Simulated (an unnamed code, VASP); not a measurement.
## AlFe in VASP and in the unnamed code

```xyz
2
Lattice="2.9100 0.0000 0.0000 0.0000 2.9100 0.0000 0.0000 0.0000 2.9100" Properties=species:S:1:pos:R:3 pbc="T T T"
Fe    1.4550    1.4550    1.4550
Al    0.0000    0.0000    0.0000
```

Alike in both runs: task relaxation of cell and atoms; functional PBE-based screened hybrid with 25 % exact exchange with a share of 0.25 of exact exchange and HFSCREEN = 0.3; k mesh 5 × 5 × 5; occupations fermi-dirac, width 0.05 eV; collinear spin.

```csv
,VASP,unnamed code
version,VASP 6.6.1,unnamed code
potentials or method,"VASP PAW PBE potentials, release 64 (Fe, Al)",unnamed-code PAW
plane-wave cutoff (eV),600,420
valence electrons in the cell,11,19
```

|  | VASP | unnamed code | unnamed code less VASP |
| --- | --- | --- | --- |
| gap on the k mesh at the Fermi level, each at its own relaxed structure (eV) | none | none | - |
| net moment per atom (μB) | 0.44 | 0.44 | +0.001 |
| size of the moment on the site where the two differ most (μB) | 1.04 | 1.07 | +0.023 |
| relaxed volume (Å³/atom) | 11.53 | 11.50 | -0.024 |
| relaxed length of the cell vector where the two differ most in proportion (Å) | 2.846 | 2.844 | -0.0019 |

VASP's potentials were made for PBE, not for PBE-based screened hybrid with 25 % exact exchange. Site moments also hang on the region over which each program counts them. A gap of «none» marks a metal or a gap that the smearing closes. VASP's potentials hold 11 valence electrons a cell and the unnamed code's 19, so a difference there can come from the potentials and not from the codes.

The k mesh is coarse, so the values compare programs but aren't converged. Noted on the unnamed code's run: the magnetic or orbital state may not be the lowest; the plane-wave basis is chosen anew once the cell has moved, so the energies of steps on either side of that aren't comparable.

Time and hardware:

- unnamed code: 135 s of wall time on 1 NVIDIA H100 GPU, with 2 threads of an AMD EPYC 7R13 (Zen 3).

Each run was timed once on a host shared with other jobs, which can slow it. The unnamed code's time covers its whole relaxation, of 5 steps. The unnamed code was a development build.
